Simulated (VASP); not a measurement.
# Hf7SiO15 (a cell with a defect): single point with PBE

The system is Hf7SiO15 (a cell with a defect).

```
Hf Si O
1.0
     0.00000    5.06970    5.10173
     5.29432    0.00000    5.10173
     5.29432    5.06970    0.00000
Hf Si O
7 1 15
Direct
  0.25441 0.00761 0.02371
  0.27859 0.48017 0.99215
  0.79390 0.96524 0.50111
  0.20787 0.04419 0.49912
  0.73361 0.51941 0.00115
  0.24671 0.49428 0.46405
  0.76299 0.00737 0.97608
  0.65499 0.50978 0.52618
  0.04008 0.31452 0.06040
  0.69288 0.62077 0.24971
  0.40850 0.43510 0.67690
  0.90748 0.94247 0.18598
  0.14185 0.37978 0.33527
  0.61319 0.88975 0.85015
  0.35390 0.65171 0.10558
  0.84245 0.18583 0.59151
  0.14956 0.85758 0.40086
  0.64115 0.34515 0.92574
  0.41681 0.07900 0.15030
  0.92532 0.59410 0.67041
  0.20305 0.13079 0.72732
  0.07614 0.78701 0.83825
  0.56400 0.25105 0.37600
```

```
Program             : VASP 6.6.1
Task                : single point
Functional          : PBE
Potentials or basis : VASP PAW PBE potentials, release 64 (Hf_pv, Si, O)
Cutoff              : 520 eV
k mesh              : 1 × 1 × 1
Occupations         : fermi-dirac, width 0.01 eV
Spin                : no spin polarisation
```

| Item | Value |
| --- | --- |
| Pressure | -4.2 GPa |
| Largest force | 0.202 eV/Å |

Forces in eV/Å, atoms in the order of the input:
```
Hf   0.039  0.027  0.004
Hf   0.009  0.041 -0.021
Hf  -0.027  0.037  0.057
Hf   0.104 -0.146  0.001
Hf  -0.007 -0.038  0.031
Hf  -0.049 -0.040 -0.019
Hf   0.044 -0.016  0.029
Si   0.030  0.065  0.007
O   -0.051 -0.032  0.000
O   -0.144 -0.135  0.041
O    0.081 -0.069 -0.093
O    0.044 -0.049 -0.003
O   -0.078  0.101  0.072
O   -0.019  0.006 -0.004
O    0.013  0.041 -0.013
O   -0.086  0.102 -0.058
O    0.036 -0.044  0.001
O    0.041  0.031 -0.045
O   -0.030 -0.028 -0.002
O    0.033  0.029  0.038
O   -0.043  0.030 -0.015
O    0.029  0.037  0.010
O    0.031  0.049 -0.017
```

Stress tensor (GPa, compression positive):
```
-6.07  2.66  0.02
 2.66 -5.52  3.08
 0.02  3.08 -1.07
```

Levels at points of the mesh, in eV from the Fermi level:
```
           k point  band 78  band 79  band 80  band 81  band 82  band 83  band 84  band 85  band 86  band 87
(0.00, 0.00, 0.00)    -2.26    -2.11    -1.97    -1.78    -0.28     2.12     2.36     2.96     3.08     3.17
```

Wall time 43 s on 1 thread of Intel(R) Xeon(R) 6975P-C (Granite Rapids) (shared host), peak memory 0.39 GiB.

Caveat: the k points lie up to 1.06 Å⁻¹ apart; spin-orbit coupling is left out, which moves the levels of the heavy elements.
